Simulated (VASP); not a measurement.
# SiGe: single point with LDA

The system is SiGe, a slab with vacuum.

```
CELL_PARAMETERS angstrom
3.73100 0.00000 0.00000
-1.86550 3.23114 0.00000
0.00000 0.00000 28.00000
ATOMIC_POSITIONS crystal
Si 0.33333 0.66667 0.50766
Ge 0.66667 0.33333 0.49234
```

| Item | Value |
| --- | --- |
| Program | VASP 6.6.1 |
| Task | single point |
| Functional | LDA |
| Potentials or basis | VASP PAW LDA potentials, release 64 (Si, Ge_d) |
| Cutoff | 410 eV |
| k mesh | 12 × 12 × 1 |
| Occupations | gaussian, width 0.1 eV |
| Spin | no spin polarisation |

| Item | Value |
| --- | --- |
| Largest force | 0.528 eV/Å |
| Band gap on the k mesh | 0.07 eV |
| Ionisation potential of the upper face | 4.68 eV |

Forces on the atoms (eV/Å):
```
Si   0.000  0.000  0.528
Ge   0.000  0.000 -0.528
```

Levels at points of the mesh, in eV from the valence-band top:
| k point | band 7 | band 8 | band 9 | band 10 | band 11 | band 12 |
| --- | --- | --- | --- | --- | --- | --- |
| (0.00, 0.00, 0.00) | -3.58 | -0.95 | -0.95 | 2.15 | 2.69 | 3.63 |
| (0.50, 0.00, 0.00) | -7.80 | -2.71 | -1.12 | 0.71 | 1.37 | 5.86 |

Wall time 2.6 min on 1 thread of Intel Xeon 8481C (shared host), peak memory 0.33 GiB.

Caveat: semilocal functionals underestimate gaps, and a narrow one can read as zero.
